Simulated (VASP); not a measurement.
Runs of VASP 6.6.1 on Ta3N4. The structure is that of space group P-43m (No. 215), or close to it. The cells are those of the table. 

| task | spin | cell | k mesh | cutoff (eV) | smearing | gap on the mesh (eV) | pressure (GPa) | moment (μB) | relaxed volume (Å³/atom) | largest force (eV/Å) |
| --- | --- | --- | --- | --- | --- | --- | --- | --- | --- | --- |
| relaxation of cell and atoms | off | relaxed from a = 4.611 Å, 7 atoms | 4 × 4 × 4 | 600 | gaussian 0.1 eV | none | 0.0 | - | (a) | - |
| single point | off | a = 4.687 Å, 7 atoms | 6 × 6 × 6 | 520 | gaussian 0.2 eV | none | 0.6 | - | - | (b) |
| relaxation of cell and atoms | off | relaxed from a = 4.685 Å, 7 atoms | 8 × 8 × 8 | 600 | gaussian 0.1 eV | none | 0.0 | - | 14.74 | - |
| single point | off | a = 4.687 Å, 7 atoms | 8 × 8 × 8 | 520 | gaussian 0.1 eV | none | 0.6 | - | - | 0.04 |
| single point | off | a = 4.690 Å, 7 atoms | 6 × 6 × 6 | 520 | gaussian 0.2 eV | none | 0.6 | - | - | 0.04 |
| single point | collinear, ferromagnetic start | a = 4.611 Å, 7 atoms | 4 × 4 × 4 | 520 | gaussian 0.1 eV | none | -10.6 | 0.00 | - | 2.45 |
| single point | off | a = 4.685 Å, 7 atoms | 4 × 4 × 4 | 520 | gaussian 0.1 eV | none | 0.8 | - | - | 0.04 |
| single point | collinear, ferromagnetic start | a = 4.685 Å, 7 atoms | 4 × 4 × 4 | 520 | gaussian 0.1 eV | none | 0.8 | 0.49 | - | 0.04 |

Alike in all rows: level PBE; potentials or basis VASP PAW PBE potentials, release 64 (Ta_pv, N).

**Question.** Fill in the values left out.

**Answer.** (a) 14.75; (b) 0.01.

Caveats: spin-orbit coupling is left out, which moves the levels of the heavy elements; forces of over 1 eV/Å act on the atoms, so gaps and moduli don't describe the material at rest (some runs).

A k mesh can miss the band edges, and the runs leave out spin-orbit coupling on Ta.

A gap of «none» marks levels without a gap at the run's occupations.

Wall times with 7 atoms in the input: PBE single point (6 runs), 27 s to 3 min each; PBE cell relaxation (2 runs), 3.8 to 6.3 min each. They ran on one MPI rank of Intel Xeon Platinum 8259CL (Skylake/Cascade Lake) or Intel Xeon Platinum 8488C (Sapphire Rapids). Launch command: `mpirun -np 1 vasp_std > vasp.out`. This isn't a like-for-like benchmark. The hosts were shared with other jobs, which can slow a run.
